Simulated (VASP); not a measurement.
The system is Sn.

```
Sn
1.0
    -1.72654    1.77555    2.33834
     1.72654   -1.77555    2.33834
     1.72654    1.77555   -2.33834
Sn
1
Direct
  0.00000 0.00000 0.00000
```

| Item | Value |
| --- | --- |
| Program | VASP 6.6.1 |
| Task | relaxation of cell and atoms |
| Functional | r2SCAN |
| Dispersion | D4 |
| Potentials or basis | VASP PAW PBE potentials, release 64 (Sn_d) |
| Cutoff | 600 eV |
| k mesh | 11 × 11 × 11 |
| Occupations | fermi-dirac, width 0.05 eV |
| Spin | no spin polarisation |

At the start: pressure -2.9 GPa; volume 28.67 Å³/atom.

Problem. Where does the relaxation end?

Solution. Over 10 steps the energy falls by 18.5 meV/atom and the volume is 26.98 Å³/atom (-5.9 %); space group Immm (No. 71, to 0.1 Å) before, I4/mmm (No. 139, to 0.1 Å).

The path:
```csv
step,energy change (eV),largest force (eV/Å),pressure (GPa),volume (Å³)
1,0.0000,0.0000,-2.87,28.67
2,-0.0162,0.0000,0.85,26.60
3,-0.0171,0.0000,0.12,26.95
4,-0.0179,0.0000,0.09,26.96
5,-0.0182,0.0000,0.05,26.98
6,-0.0182,0.0000,0.04,26.98
7,-0.0183,0.0000,-0.03,27.01
8,-0.0184,0.0000,-0.17,27.07
9,-0.0185,0.0000,-0.08,27.02
10,-0.0185,0.0000,-0.01,26.98
```

Final structure:
```xyz
1
Lattice="-1.7009 1.7021 2.3300 1.7009 -1.7021 2.3300 1.7009 1.7021 -2.3300" Properties=species:S:1:pos:R:3 pbc="T T T"
Sn    0.0000    0.0000    0.0000
```

Caveat: the PAW data sets were made with another functional, which shifts forces and pressure a little.

The r2SCAN+D4 cell relaxation behind this took 27 min of wall time on one MPI rank of AMD EPYC 9R45 (Zen 5). Command: `mpirun -np 1 vasp_std > vasp.out`. The host was shared, so the time is rough.
